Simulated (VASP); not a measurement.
Crystal: Ga2SnO2.

```
Ga Sn O
1.0
     3.10320    0.00000    0.00000
    -1.55160    2.68745    0.00000
     0.00000    0.00000    9.66836
Ga Sn O
2 1 2
Direct
  0.66667 0.33333 0.37160
  0.33333 0.66667 0.62840
  0.00000 0.00000 0.00000
  0.33333 0.66667 0.27865
  0.66667 0.33333 0.72135
```

* Program: VASP 6.6.1
* Task: relaxation of cell and atoms
* Functional: PBE
* Potentials or basis: VASP PAW PBE potentials, release 64 (Ga_d, Sn_d, O)
* Cutoff: 600 eV
* k mesh: 12 × 12 × 4
* Occupations: gaussian, width 0.1 eV
* Spin: no spin polarisation

At the start: pressure -0.4 GPa; volume 16.13 Å³/atom.

Q: Where does the relaxation end?

A: Over 23 steps the energy falls by 4.6 meV/atom and the volume is 15.36 Å³/atom (-4.7 %); space group P-3m1 (No. 164, to 0.1 Å) before and after.

The path:
```
step  energy change (eV)  largest force (eV/Å)  pressure (GPa)  volume (Å³)
   1              0.0000                0.1503           -0.43        80.63
   2             -0.0040                0.0855           -0.23        80.13
   3             -0.0048                0.0089            0.11        79.50
   4             -0.0050                0.0293            0.01        79.69
   5             -0.0063                0.0283           -0.12        79.57
   6             -0.0078                0.0608           -0.40        79.32
   7             -0.0068                0.1773           -0.77        78.81
   8             -0.0080                0.0862           -0.47        79.18
   9             -0.0088                0.0795           -0.37        78.96
  10             -0.0105                0.1335            0.03        78.30
  11             -0.0093                0.2293            0.87        76.98
  12             -0.0108                0.1674            0.29        77.89
  13             -0.0118                0.1648            0.30        77.72
  14             -0.0143                0.1477            0.37        77.19
  15             -0.0142                0.1679            0.60        76.15
  16             -0.0151                0.1351            0.53        76.64
  17             -0.0180                0.1505            0.18        76.76
  18             -0.0200                0.1919           -0.65        77.06
  19             -0.0202                0.1819           -0.37        76.99
  20             -0.0228                0.0733           -0.04        76.76
  21             -0.0231                0.0297            0.13        76.67
  22             -0.0231                0.0175            0.20        76.65
  23             -0.0232                0.0090           -0.03        76.80
```

Final structure:
```
CELL_PARAMETERS angstrom
3.09326 0.00000 0.00000
-1.54663 2.67885 0.00000
0.00000 0.00000 9.26877
ATOMIC_POSITIONS crystal
Ga 0.66667 0.33333 0.37216
Ga 0.33333 0.66667 0.62784
Sn 0.00000 0.00000 0.00000
O 0.33333 0.66667 0.26696
O 0.66667 0.33333 0.73304
```

The PBE cell relaxation behind this (5 atoms in its input) needed 31 min of wall time on one MPI rank of AMD EPYC 9R45 (Zen 5). Launch command: `mpirun -np 1 vasp_std > vasp.out`. The host was shared with other jobs, which can slow a run.
